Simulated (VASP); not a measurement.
# Ge4Sb2O (I4/mmm) in VASP: further runs

The runs below take Ge4Sb2O through single point, relaxation of cell and atoms, with PBE.

Everything below comes from runs of VASP 6.6.1. Logs are shortened: lines on timing, memory, paths and dates and some standing lists are left out, and cuts for length are marked.

### 1 The cell of the first run

It takes space group I4/mmm (No. 139, tetragonal). Conventional cell: a = 6.262 Å, b = 6.262 Å, c = 8.145 Å, α = 90.00°, β = 90.00°, γ = 90.00°. Ge (site symmetry m2m) has 1 O at 1.77 Å within 2.4 Å. Within 4.1 Å of Sb (site symmetry -4m2) lie 8 Ge at 3.04 Å and 4 O at 3.73 Å and 2 Sb at 4.07 Å. O (site symmetry 4/mmm) has 4 Ge at 1.77 Å within 2.4 Å.

The cell was built from a structure type or drawn by symmetry, and may not be a known phase.

### 2 Single point, PBE

Contents of INCAR:

```
SYSTEM = Ge4Sb2O
PREC = Accurate
ENCUT = 600
EDIFF = 1E-6
ISMEAR = 0
SIGMA = 0.1
LREAL = .False.
LASPH = .True.
NELM = 120
ALGO = Normal
ISIF = 2
LWAVE = .False.
LCHARG = .False.
GGA = PE
NBANDS = 45
GGA_COMPAT = .False.
```

Contents of KPOINTS:

```
regular mesh
0
Gamma
  4 4 4
  0 0 0
```

Contents of POSCAR:

```
Ge4Sb2O
1.0
   -3.1308650600      3.1308650600      4.0726410900
    3.1308650600     -3.1308650600      4.0726410900
    3.1308650600      3.1308650600     -4.0726410900
Ge Sb O
4 2 1
Direct
    0.1998053300      0.1998053300      0.3996106700
    0.8001946700      0.8001946700      0.6003893300
    0.1998053300      0.8001946700      0.0000000000
    0.8001946700      0.1998053300      0.0000000000
    0.2500000000      0.7500000000      0.5000000000
    0.7500000000      0.2500000000      0.5000000000
    0.0000000000      0.0000000000      0.0000000000
```

Potentials or basis: VASP PAW PBE potentials, release 64 (Ge_d, Sb, O).

Started as:

```bash
$ cat potpaw_PBE.64/Ge_d/POTCAR potpaw_PBE.64/Sb/POTCAR potpaw_PBE.64/O/POTCAR > POTCAR
$ mpirun -np 1 vasp_std > vasp.out
```

OUTCAR:

```text
SYSTEM = Ge4Sb2O
   PREC = Accurate
   ENCUT = 600
   EDIFF = 1E-6
   ISMEAR = 0
   LREAL = .False.
   LASPH = .True.
   NELM = 120
   ISIF = 2
   GGA = PE

 ion  position               nearest neighbor table
   1  0.200  0.200  0.400-   7 1.77   4 2.50   3 2.50   6 3.04   5 3.04   5 3.04   6 3.04
   2  0.800  0.800  0.600-   7 1.77   4 2.50   3 2.50   6 3.04   5 3.04   6 3.04   5 3.04
   3  0.200  0.800  0.000-   7 1.77   2 2.50   1 2.50   5 3.04   6 3.04   5 3.04   6 3.04
   4  0.800  0.200  0.000-   7 1.77   2 2.50   1 2.50   6 3.04   5 3.04   6 3.04   5 3.04
   5  0.250  0.750  0.500-   1 3.04   2 3.04   4 3.04   3 3.04   3 3.04   4 3.04   1 3.04   2 3.04

   6  0.750  0.250  0.500-   1 3.04   2 3.04   3 3.04   4 3.04   4 3.04   3 3.04   1 3.04   2 3.04

   7  0.000  0.000  0.000-   3 1.77   4 1.77   1 1.77   2 1.77

  LATTYP: Found a body centered tetragonal cell.
 ALAT       =     6.2617301200
 C/A-ratio  =     1.3008037753

  Lattice vectors:

 A1 = (  -3.1308650600,   3.1308650600,   4.0726410900)
 A2 = (   3.1308650600,  -3.1308650600,   4.0726410900)
 A3 = (   3.1308650600,   3.1308650600,  -4.0726410900)

Analysis of symmetry for initial positions (statically):
=====================================================================
 Subroutine PRICEL returns:
 Original cell was already a primitive cell.

 Routine SETGRP: Setting up the symmetry group for a
 body centered tetragonal supercell.

 Subroutine GETGRP returns: Found 16 space group operations
 (whereof 16 operations were pure point group operations)
 out of a pool of 16 trial point group operations.

The static configuration has the point symmetry D_4h.

Analysis of symmetry for dynamics (positions and initial velocities):
=====================================================================
 Subroutine PRICEL returns:
 Original cell was already a primitive cell.

 Routine SETGRP: Setting up the symmetry group for a
 body centered tetragonal supercell.

 Subroutine GETGRP returns: Found 16 space group operations
 (whereof 16 operations were pure point group operations)
 out of a pool of 16 trial point group operations.

The dynamic configuration has the point symmetry D_4h.

 Subroutine INISYM returns: Found 16 space group operations
 (whereof 16 operations are pure point group operations),
 and found     1 'primitive' translations

----------------------------------------------------------------------------------------

                                     Primitive cell

  volume of cell :     159.6853

  direct lattice vectors                    reciprocal lattice vectors
    -3.130865060  3.130865060  4.072641090     0.000000000  0.159700271  0.122770455
     3.130865060 -3.130865060  4.072641090     0.159700271  0.000000000  0.122770455
     3.130865060  3.130865060 -4.072641090     0.159700271  0.159700271  0.000000000

  length of vectors
     6.015898727  6.015898727  6.015898727     0.201436743  0.201436743  0.225850290

  position of ions in fractional coordinates (direct lattice)
     0.199805330  0.199805330  0.399610670
     0.800194670  0.800194670  0.600389330
     0.199805330  0.800194670  0.000000000
     0.800194670  0.199805330  0.000000000
     0.250000000  0.750000000  0.500000000
     0.750000000  0.250000000  0.500000000
     0.000000000  0.000000000  0.000000000

  ion indices of the primitive-cell ions
   primitive index   ion index
                 1           1
                 2           2
                 3           3
                 4           4
                 5           5
                 6           6
                 7           7

----------------------------------------------------------------------------------------

 KPOINTS: regular mesh

Automatic generation of k-mesh.
 Grid dimensions read from file:
 generate k-points for:    4    4    4

 Generating k-lattice:

  Cartesian coordinates                     Fractional coordinates (reciprocal lattice)
     0.000000000  0.039925068  0.030692614     0.250000000  0.000000000  0.000000000
     0.039925068  0.000000000  0.030692614     0.000000000  0.250000000  0.000000000
     0.039925068  0.039925068  0.000000000     0.000000000  0.000000000  0.250000000

  Length of vectors
     0.050359186  0.050359186  0.056462572

  Shift w.r.t. Gamma in fractional coordinates (k-lattice)
     0.000000000  0.000000000  0.000000000

 Subroutine IBZKPT returns following result:
 ===========================================

 Found     13 irreducible k-points:

 Following reciprocal coordinates:
            Coordinates               Weight
  0.000000  0.000000  0.000000      1.000000
  0.250000  0.000000  0.000000      8.000000
  0.500000  0.000000  0.000000      4.000000
  0.250000  0.250000  0.000000      8.000000
  0.500000  0.250000 -0.000000     16.000000
 -0.250000  0.250000  0.000000      4.000000
  0.500000  0.500000  0.000000      2.000000
  0.250000  0.250000  0.250000      2.000000
 -0.250000  0.250000  0.250000      4.000000
  0.500000  0.500000  0.250000      4.000000
 -0.250000  0.500000  0.250000      8.000000
 -0.250000 -0.250000  0.250000      2.000000
  0.500000  0.500000  0.500000      1.000000
   k-points           NKPTS =     13   k-points in BZ     NKDIM =     13   number of bands    NBANDS=     45
   number of dos      NEDOS =    301   number of ions     NIONS =      7
   total plane-waves  NPLWV = 110592
   dimension x,y,z NGX =    48 NGY =   48 NGZ =   48
   dimension x,y,z NGXF=    96 NGYF=   96 NGZF=   96
   ions per type =               4   2   1
   NGX,Y,Z   is equivalent  to a cutoff of  13.26, 13.26, 13.26 a.u.
   NGXF,Y,Z  is equivalent  to a cutoff of  26.53, 26.53, 26.53 a.u.
 SYSTEM =  Ge4Sb2O
   PREC   = accura    normal or accurate (medium, high low for compatibility)
   ISTART =      0    job   : 0-new  1-cont  2-samecut
   ICHARG =      2    charge: 1-file 2-atom 10-const
   ISPIN  =      1    spin polarized calculation?
   LNONCOLLINEAR =      F non collinear calculations
   LSORBIT =      F    spin-orbit coupling
   LASPH  =      T    aspherical Exc in radial PAW
   ENCUT  =  600.0 eV  44.10 Ry    6.64 a.u.  12.02 12.02 12.02*2*pi/ulx,y,z
   NELM   =    120;   NELMIN=  2; NELMDL= -5     # of ELM steps
   EDIFF  = 0.1E-05   stopping-criterion for ELM
   LREAL  =      F    real-space projection
   EDIFFG = 0.1E-04   stopping-criterion for IOM
   NSW    =      0    number of steps for IOM
   IBRION =     -1    ionic relax: 0-MD 1-quasi-New 2-CG
   NFREE  =      0    steps in history (QN), initial steepest desc. (CG)
   ISIF   =      2    stress and relaxation
   ISYM   =      2    0-nonsym 1-usesym 2-fastsym
   POTIM  = 0.5000    time-step for ionic-motion
   TEBEG  =    0.0;   TEEND  =   0.0 temperature during run
   PSTRESS=    0.0 pullay stress
   NELECT =      72.0000    total number of electrons
   NUPDOWN=      -1.0000    fix difference up-down
   EMIN   =  10.00;   EMAX   =-10.00  energy-range for DOS
   EFERMI =   0.00;   METHOD = LEGACY
   ISMEAR =     0;   SIGMA  =   0.10  broadening in eV -4-tet -1-fermi 0-gaus
   EFERMI_NEDOS =   21; number of points for ismear=-14 and -15
   IALGO  =     38    algorithm
   IMIX   =      4    mixing-type and parameters
     AMIX     =   0.40;   BMIX     =  1.00
     AMIX_MAG =   1.60;   BMIX_MAG =  1.00
  volume/ion in A,a.u.               =      22.81       153.94
  Fermi-wavevector in a.u.,A,eV,Ry     =   1.255348  2.372263 21.441394  1.575898
  Thomas-Fermi vector in A             =   2.389109
   LORBIT       =      0    0 simple, 1 ext, 2 COOP (PROOUT), +10 PAW based schemes
   GGA     = PE    functional components
   LHFCALC =     F    Hartree Fock is set to
   AEXX    =    0.0000 exact exchange contribution
   IVDW    =     0    specifies the selected vdW correction
   LEPSILON=     F    determine dielectric tensor
   LRPA    =     F    only Hartree local field effects (RPA)
 non-spin polarized calculation
 Gauss-broadening in eV      SIGMA  =   0.10
  energy-cutoff  :      600.00
  volume of cell :      159.69
 maximum number of plane-waves:      5352
   NGX = 23   NGY = 23   NGZ = 23

 number of electron      72.0000017 magnetization

 Free energy of the ion-electron system (eV)
  ---------------------------------------------------
  ext. energy  EPLUGINS =         0.00000000
  ---------------------------------------------------
  free energy    TOTEN  =       -27.00046293 eV

  energy without entropy =      -26.98647936  energy(sigma->0) =      -26.99347115

 E-fermi :   5.8931     XC(G=0):  -9.7025

 val. band max:        5.8729571110   @ k =  -0.2500  -0.2500   0.2500
 cond. band min:       6.1062217104   @ k =   0.5000   0.5000   0.2500
 fundamental gap:      0.2332645994
 Fermi energy:         5.8931249368

 k-point     1 :       0.0000    0.0000    0.0000
  band No.  band energies     occupation
      1     -21.0209      2.00000
      2     -19.5786      2.00000
      3     -19.5786      2.00000
      4     -19.5197      2.00000
      5     -19.3853      2.00000
      6     -19.3451      2.00000
[... 37 lines left out ...]
     44      11.6020      0.00000
     45      11.6020      0.00000

 k-point     2 :       0.2500    0.0000    0.0000
  band No.  band energies     occupation
      1     -21.0205      2.00000
      2     -19.5792      2.00000
      3     -19.5774      2.00000
      4     -19.5182      2.00000
      5     -19.3848      2.00000
      6     -19.3461      2.00000
[... 37 lines left out ...]
     44      10.5606      0.00000
     45      10.5833      0.00000

 k-point     3 :       0.5000    0.0000    0.0000
  band No.  band energies     occupation
      1     -21.0201      2.00000
      2     -19.5798      2.00000
      3     -19.5762      2.00000
      4     -19.5166      2.00000
      5     -19.3843      2.00000
      6     -19.3471      2.00000
[... 37 lines left out ...]
     44      10.4486      0.00000
     45      11.0766      0.00000

 k-point     4 :       0.2500    0.2500    0.0000
  band No.  band energies     occupation
      1     -21.0201      2.00000
      2     -19.5780      2.00000
      3     -19.5780      2.00000
      4     -19.5166      2.00000
      5     -19.3843      2.00000
      6     -19.3449      2.00000
[... 373 lines left out ...]
     44       9.8391      0.00000
     45      10.8641      0.00000

 k-point    12 :      -0.2500   -0.2500    0.2500
  band No.  band energies     occupation
      1     -21.0207      2.00000
      2     -19.5789      2.00000
      3     -19.5789      2.00000
      4     -19.5197      2.00000
      5     -19.3850      2.00000
      6     -19.3452      2.00000
[... 37 lines left out ...]
     44      10.5564      0.00000
     45      10.5564      0.00000

 k-point    13 :       0.5000    0.5000    0.5000
  band No.  band energies     occupation
      1     -21.0206      2.00000
      2     -19.5791      2.00000
      3     -19.5791      2.00000
      4     -19.5196      2.00000
      5     -19.3846      2.00000
      6     -19.3454      2.00000
[... 37 lines left out ...]
     44       7.6247      0.00000
     45      11.7591      0.00000

------------------------ aborting loop because EDIFF is reached ----------------------------------------

  FORCE on cell =-STRESS in cart. coord.  units (eV):
  Direction    XX          YY          ZZ          XY          YZ          ZX
  --------------------------------------------------------------------------------------
  -------------------------------------------------------------------------------------
  Total       25.9166356     25.9166356      3.6094010      0.0000000      0.0000000      0.0000000
  in kB      260.0305499    260.0305499     36.2143664      0.0000000      0.0000000      0.0000000
  external PRESSURE =     185.4251554 kB  Pullay stress =       0.0000000 kB

 VOLUME and BASIS-vectors are now :
 -----------------------------------------------------------------------------
  energy-cutoff  :      600.00
  volume of cell :      159.69
      direct lattice vectors                 reciprocal lattice vectors
    -3.130865060  3.130865060  4.072641090     0.000000000  0.159700271  0.122770455
     3.130865060 -3.130865060  4.072641090     0.159700271  0.000000000  0.122770455
     3.130865060  3.130865060 -4.072641090     0.159700271  0.159700271  0.000000000

 POSITION                                       TOTAL-FORCE (eV/Angst)
 -----------------------------------------------------------------------------------
      1.25113      1.25113     -0.00000         5.445058      5.445058      0.000000
      1.87974      1.87974      4.07264        -5.445058     -5.445058     -0.000000
      1.87974     -1.87974      4.07264        -5.445058      5.445058     -0.000000
     -1.87974      1.87974      4.07264         5.445058     -5.445058      0.000000
      3.13087     -0.00000      2.03632        -0.000000     -0.000000      0.000000
     -0.00000      3.13087      2.03632        -0.000000     -0.000000      0.000000
      0.00000      0.00000      0.00000        -0.000000     -0.000000      0.000000
 -----------------------------------------------------------------------------------
    total drift:                               -0.000000     -0.000000      0.000000

  FREE ENERGIE OF THE ION-ELECTRON SYSTEM (eV)
  ---------------------------------------------------
  free  energy   TOTEN  =       -27.0004629282 eV

  energy  without entropy=      -26.9864793644  energy(sigma->0) =      -26.99347115
```

Run time: 70 s. Hardware: 1 thread of Intel Xeon 6975P-C (Granite Rapids), shared host; peak memory 0.37 GiB.

What came out:

```
Free energy            : -27.0005 eV
Pressure               : 18.5 GPa
Largest force          : 7.700 eV/Å
Band gap on the k mesh : zero (bands 36 and 37 overlap by 0.37 eV)
```

Forces in eV/Å, atoms in the order of the input:
```
Ge   5.445  5.445  0.000
Ge  -5.445 -5.445  0.000
Ge  -5.445  5.445  0.000
Ge   5.445 -5.445  0.000
Sb   0.000  0.000  0.000
Sb   0.000  0.000  0.000
O    0.000  0.000  0.000
```

Caveat: the cell stands under pressure; spin-orbit coupling is left out, which moves the levels of the heavy elements; forces of over 1 eV/Å act on the atoms, so gaps and moduli don't describe the material at rest.

### 3 Single point, PBE

This run uses another cell than the first one, of 22.87 Å³/atom.

Contents of INCAR:

```
SYSTEM = Ge4Sb2O
ALGO = Normal ; EDIFF = 1E-6
ENCUT = 600 ; GGA = PE
GGA_COMPAT = .FALSE. ; ISIF = 2
ISMEAR = 0 ; LASPH = .TRUE.
LCHARG = .TRUE. ; LELF = .TRUE.
LREAL = .FALSE. ; LVHAR = .TRUE.
LWAVE = .FALSE. ; NBANDS = 45
NELM = 120 ; PREC = Accurate
SIGMA = 0.1
```

Contents of KPOINTS:

```
k-points
0
G
  4 4 4
  0 0 0
```

Contents of POSCAR:

```
Ge4Sb2O
1.0
   -3.1147494269      3.1147494269      4.1255756133
    3.1147494269     -3.1147494269      4.1255756133
    3.1147494269      3.1147494269     -4.1255756133
Ge Sb O
4 2 1
Direct
    0.2414000146      0.2414000146      0.4828000292
    0.7585999854      0.7585999854      0.5171999708
    0.2414000146      0.7585999854      0.0000000000
    0.7585999854      0.2414000146      0.0000000000
    0.2500000000      0.7500000000      0.5000000000
    0.7500000000      0.2500000000      0.5000000000
    0.0000000000      0.0000000000      0.0000000000
```

Potentials or basis: VASP PAW PBE potentials, release 64 (Ge_d, Sb, O).

Started as:

```bash
$ cat potpaw_PBE.64/Ge_d/POTCAR potpaw_PBE.64/Sb/POTCAR potpaw_PBE.64/O/POTCAR > POTCAR
$ mpirun -np 1 vasp_std > vasp.out
```

Run time: 74 s. Hardware: 1 thread of Intel Xeon 6975P-C (Granite Rapids), shared host; peak memory 0.37 GiB.

Results (log left out):

* Free energy: -31.1714 eV
* Pressure: 0.0 GPa
* Largest force: 0.011 eV/Å
* Band gap on the k mesh: zero (bands 36 and 37 overlap by 0.77 eV)

Forces on the atoms (eV/Å):
```
Ge   0.007  0.007  0.000
Ge  -0.007 -0.007  0.000
Ge  -0.007  0.007  0.000
Ge   0.007 -0.007  0.000
Sb   0.000  0.000  0.000
Sb   0.000  0.000  0.000
O    0.000  0.000  0.000
```

Levels at points of the mesh, in eV from the Fermi level:
| k point | band 32 | band 33 | band 34 | band 35 | band 36 | band 37 | band 38 | band 39 | band 40 | band 41 |
| --- | --- | --- | --- | --- | --- | --- | --- | --- | --- | --- |
| (0.00, 0.00, 0.00) | -3.90 | -3.90 | -2.01 | -1.83 | -1.83 | -0.78 | 2.72 | 2.82 | 3.66 | 4.73 |
| (0.50, 0.00, 0.00) | -3.05 | -1.72 | -1.38 | -0.30 | -0.08 | 0.65 | 1.10 | 1.43 | 1.87 | 2.12 |
| (0.50, 0.50, 0.00) | -2.62 | -1.81 | -1.34 | -0.26 | -0.01 | 0.65 | 0.99 | 1.01 | 1.16 | 1.18 |
| (0.50, 0.50, 0.50) | -0.41 | -0.41 | -0.18 | -0.14 | -0.10 | -0.10 | 0.17 | 0.85 | 0.85 | 1.45 |

Caveat: spin-orbit coupling is left out, which moves the levels of the heavy elements.

(Continued in part 2 of 2.)
